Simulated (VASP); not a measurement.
# Cu (Im-3m) in VASP: notebook

Cu is run at these levels: LDA; tasks: relaxation of cell and atoms, single point.

All numbers are computed with VASP 6.6.1; they aren't measurements. Logs are shortened: lines on timing, memory, paths and dates and some standing lists are left out, and cuts for length are marked.

**1. The cell of the first run**

It takes space group Im-3m (No. 229, cubic). Conventional cell: a = 2.796 Å, b = 2.796 Å, c = 2.796 Å, α = 90.00°, β = 90.00°, γ = 90.00°. Within 3.2 Å of Cu (site symmetry m-3m) lie 14 Cu at 2.42 to 2.80 Å.

This isn't the form of Cu at room conditions, which is fcc.

**2. Relaxation of cell and atoms, LDA**

Contents of INCAR:

```
SYSTEM = Cu
ALGO = Normal ; EDIFF = 1E-7
EDIFFG = -0.001 ; ENCUT = 600
GGA = CA ; GGA_COMPAT = .FALSE.
IBRION = 2 ; ISIF = 3
ISMEAR = -1 ; LASPH = .TRUE.
LCHARG = .FALSE. ; LREAL = .FALSE.
LWAVE = .FALSE. ; NELM = 120
NELMIN = 4 ; NSW = 80
PREC = Accurate ; SIGMA = 0.15
```

Contents of KPOINTS:

```
k-points
0
G
  16 16 16
  0 0 0
```

Contents of POSCAR:

```
Cu
1.0
   -1.3978948928      1.3978948928      1.3978948928
    1.3978948928     -1.3978948928      1.3978948928
    1.3978948928      1.3978948928     -1.3978948928
Cu
1
Direct
    0.0000000000      0.0000000000      0.0000000000
```

Potentials or basis: VASP PAW LDA potentials, release 64 (Cu).

On the command line:

```
> cat potpaw_LDA.64/Cu/POTCAR > POTCAR
> mpirun -np 1 vasp_std > vasp.out
```

OUTCAR:

```text
SYSTEM = Cu
   EDIFF = 1E-7
   EDIFFG = -0.001
   ENCUT = 600
   GGA = CA
   IBRION = 2
   ISIF = 3
   ISMEAR = -1
   LASPH = .TRUE.
   LREAL = .FALSE.
   NELM = 120
   NELMIN = 4
   NSW = 80
   PREC = Accurate

 ion  position               nearest neighbor table
   1  0.000  0.000  0.000-

  LATTYP: Found a body centered cubic cell.
 ALAT       =     2.7957897856

  Lattice vectors:

 A1 = (  -1.3978948928,   1.3978948928,   1.3978948928)
 A2 = (   1.3978948928,  -1.3978948928,   1.3978948928)
 A3 = (   1.3978948928,   1.3978948928,  -1.3978948928)

Analysis of symmetry for initial positions (statically):
=====================================================================
 Subroutine PRICEL returns:
 Original cell was already a primitive cell.

 Routine SETGRP: Setting up the symmetry group for a
 body centered cubic supercell.

 Subroutine GETGRP returns: Found 48 space group operations
 (whereof 48 operations were pure point group operations)
 out of a pool of 48 trial point group operations.

The static configuration has the point symmetry O_h .

Analysis of symmetry for dynamics (positions and initial velocities):
=====================================================================
 Subroutine PRICEL returns:
 Original cell was already a primitive cell.

 Routine SETGRP: Setting up the symmetry group for a
 body centered cubic supercell.

 Subroutine GETGRP returns: Found 48 space group operations
 (whereof 48 operations were pure point group operations)
 out of a pool of 48 trial point group operations.

The dynamic configuration has the point symmetry O_h .

 Subroutine INISYM returns: Found 48 space group operations
 (whereof 48 operations are pure point group operations),
 and found     1 'primitive' translations

----------------------------------------------------------------------------------------

                                     Primitive cell

  volume of cell :      10.9266

  direct lattice vectors                    reciprocal lattice vectors
    -1.397894893  1.397894893  1.397894893     0.000000000  0.357680683  0.357680683
     1.397894893 -1.397894893  1.397894893     0.357680683  0.000000000  0.357680683
     1.397894893  1.397894893 -1.397894893     0.357680683  0.357680683  0.000000000

[... 93 lines left out ...]
   NUPDOWN=      -1.0000    fix difference up-down
   EMIN   =  10.00;   EMAX   =-10.00  energy-range for DOS
   EFERMI =   0.00;   METHOD = LEGACY
   ISMEAR =    -1;   SIGMA  =   0.15  broadening in eV -4-tet -1-fermi 0-gaus
   EFERMI_NEDOS =   21; number of points for ismear=-14 and -15
   IALGO  =     38    algorithm
   IMIX   =      4    mixing-type and parameters
     AMIX     =   0.40;   BMIX     =  1.00
     AMIX_MAG =   1.60;   BMIX_MAG =  1.00
  volume/ion in A,a.u.               =      10.93        73.74
  Fermi-wavevector in a.u.,A,eV,Ry     =   1.640758  3.100583 36.628067  2.692087
  Thomas-Fermi vector in A             =   2.731343
   LORBIT       =      0    0 simple, 1 ext, 2 COOP (PROOUT), +10 PAW based schemes
   GGA     = CA    functional components
   LHFCALC =     F    Hartree Fock is set to
   AEXX    =    0.0000 exact exchange contribution
   IVDW    =     0    specifies the selected vdW correction
   LEPSILON=     F    determine dielectric tensor
   LRPA    =     F    only Hartree local field effects (RPA)
 conjugate gradient relaxation of ions
 non-spin polarized calculation
  energy-cutoff  :      600.00
  volume of cell :       10.93
 maximum number of plane-waves:       378
   NGX =  9   NGY =  9   NGZ =  9

--------------------------------------- Ionic step        1  -------------------------------------------

 number of electron      11.0000007 magnetization

 Free energy of the ion-electron system (eV)
  ---------------------------------------------------
  ext. energy  EPLUGINS =         0.00000000
  ---------------------------------------------------
  free energy    TOTEN  =        -4.67717396 eV

  energy without entropy =       -4.65212529  energy(sigma->0) =       -4.66464962

------------------------ aborting loop because EDIFF is reached ----------------------------------------

  FORCE on cell =-STRESS in cart. coord.  units (eV):
  Direction    XX          YY          ZZ          XY          YZ          ZX
  --------------------------------------------------------------------------------------
  -------------------------------------------------------------------------------------
  Total        0.0705377      0.0705377      0.0705377      0.0000000      0.0000000     -0.0000000
  in kB       10.3430464     10.3430464     10.3430464      0.0000000      0.0000000     -0.0000000
  external PRESSURE =      10.3430464 kB  Pullay stress =       0.0000000 kB
[... 57 lines left out ...]
--------------------------------------- Ionic step        3  -------------------------------------------

 number of electron      11.0000004 magnetization

 Free energy of the ion-electron system (eV)
  ---------------------------------------------------
  ext. energy  EPLUGINS =         0.00000000
  ---------------------------------------------------
  free energy    TOTEN  =        -4.67737256 eV

  energy without entropy =       -4.65223286  energy(sigma->0) =       -4.66480271

 E-fermi :   8.2920     XC(G=0): -13.5319

 val. band max:        8.2851474081   @ k =   0.3125   0.1250   0.0625
 cond. band min:       8.3050343464   @ k =   0.2500   0.1250   0.1250
 fundamental gap:      0.0198869382
 Fermi energy:         8.2919867089

 k-point     1 :       0.0000    0.0000    0.0000
  band No.  band energies     occupation
      1      -1.6268      2.00000
      2       4.8834      2.00000
      3       4.8834      2.00000
      4       4.8834      2.00000
      5       6.0305      2.00000
      6       6.0305      2.00000
      7      34.1084      0.00000
      8      34.1084      0.00000
      9      34.1084      0.00000
[... 265 lines left out ...]
 k-point    24 :       0.2500    0.1875    0.0000
  band No.  band energies     occupation
      1       2.8397      2.00000
      2       4.2672      2.00000
      3       4.5630      2.00000
      4       5.8446      2.00000
      5       6.2055      2.00000
      6       7.4500      1.99273
      7      18.5771      0.00000
      8      20.7499      0.00000
      9      27.0809      0.00000

 [... further k-points ...]

------------------------ aborting loop because EDIFF is reached ----------------------------------------

  FORCE on cell =-STRESS in cart. coord.  units (eV):
  Direction    XX          YY          ZZ          XY          YZ          ZX
  --------------------------------------------------------------------------------------
  -------------------------------------------------------------------------------------
  Total       -0.0000954     -0.0000954     -0.0000954     -0.0000000     -0.0000000      0.0000000
  in kB       -0.0139151     -0.0139151     -0.0139151     -0.0000000     -0.0000000      0.0000000
  external PRESSURE =      -0.0139151 kB  Pullay stress =       0.0000000 kB
[... 16 lines left out ...]
  FREE ENERGIE OF THE ION-ELECTRON SYSTEM (eV)
  ---------------------------------------------------
  free  energy   TOTEN  =        -4.6773725603 eV

  energy  without entropy=       -4.6522328584  energy(sigma->0) =       -4.66480271

 reached required accuracy - stopping structural energy minimisation
```

CONTCAR:

```text
Cu
   1.00000000000000
    -1.4005214020720345    1.4005214020720345    1.4005214020720345
     1.4005214020720345   -1.4005214020720345    1.4005214020720345
     1.4005214020720345    1.4005214020720345   -1.4005214020720345
  Cu
     1
Direct
     0.0000000000000000    0.0000000000000000    0.0000000000000000

  0.00000000E+00  0.00000000E+00  0.00000000E+00
```

Run time: 18 s. Hardware: 1 thread of Intel Xeon 8481C, shared host; peak memory 0.13 GiB.

Results:

| Item | Value |
| --- | --- |
| Free energy | -4.6774 eV |
| Relaxed volume | 10.99 Å³/atom |
| Relaxed cell | a = 2.426 Å, b = 2.426 Å, c = 2.426 Å, α = 109.47°, β = 109.47°, γ = 109.47° |
| Space group after relaxing (to 0.1 Å) | Im-3m (No. 229) |
| Energy gained by relaxing | 0.2 meV/atom |
| Ionic steps | 3 |
| Pressure after relaxing | 0.0 GPa |
| Band gap on the k mesh | zero (an odd number of electrons rules out a gap without spin polarisation) |

The path:
| step | energy change (eV) | largest force (eV/Å) | pressure (GPa) | volume (Å³) |
| --- | --- | --- | --- | --- |
| 1 | 0.0000 | 0.0000 | 1.03 | 10.93 |
| 2 | -0.0001 | 0.0000 | -0.81 | 11.04 |
| 3 | -0.0002 | 0.0000 | 0.00 | 10.99 |

Final structure:
```
Cu
1.0
    -1.40052    1.40052    1.40052
     1.40052   -1.40052    1.40052
     1.40052    1.40052   -1.40052
Cu
1
Cartesian
  0.0000 0.0000 0.0000
```

**3. Single point, LDA**

Contents of INCAR:

```
SYSTEM = Cu
PREC     = Accurate       ! precision mode
ENCUT    = 600            ! plane-wave cutoff, eV
EDIFF    = 1E-6           ! SCF threshold, eV
ISMEAR   = 0              ! smearing method
SIGMA    = 0.1            ! smearing width, eV
LREAL    = .False.        ! projectors in reciprocal space
LASPH    = .True.         ! aspherical terms in the spheres
NELM     = 120            ! most SCF steps
ALGO     = Normal         ! electronic algorithm
ISIF     = 2              ! what is computed and relaxed
LWAVE    = .False.        ! write WAVECAR
LCHARG   = .True.         ! write CHGCAR
LELF     = .True.         ! ELF
LVHAR    = .True.       
NBANDS   = 12             ! bands
GGA_COMPAT= .False.
```

Contents of KPOINTS:

```
Automatic mesh
0
Gamma
  16 16 16
  0 0 0
```

POSCAR is that of step 2.

Potentials or basis: VASP PAW LDA potentials, release 64 (Cu).

On the command line:

```
> cat potpaw_LDA.64/Cu/POTCAR > POTCAR
> mpirun -np 1 vasp_std > vasp.out
```

Run time: 11 s. Hardware: 1 thread of Intel Xeon 8481C, shared host; peak memory 0.13 GiB.

It converged, with:

```yaml
Free_energy: -4.6631 eV
Pressure: 0.9 GPa
Band_gap_on_the_k_mesh: zero (an odd number of electrons rules out a gap without spin polarisation)
```

Levels at points of the mesh, in eV from the Fermi level:
```csv
k point,band 1,band 2,band 3,band 4,band 5,band 6,band 7,band 8,band 9,band 10
"(0.00, 0.00, 0.00)",-9.98,-3.44,-3.44,-3.44,-2.29,-2.29,25.86,25.86,25.86,30.07
"(0.50, 0.00, 0.00)",-5.56,-4.25,-2.34,-2.16,-1.47,-0.80,4.73,18.13,18.36,22.34
"(0.50, 0.50, 0.50)",-5.15,-5.15,-1.66,-1.66,-1.66,8.46,8.46,8.46,14.28,14.28
```

The gap in the log of VASP goes by the Fermi energy; the results here count the filled bands.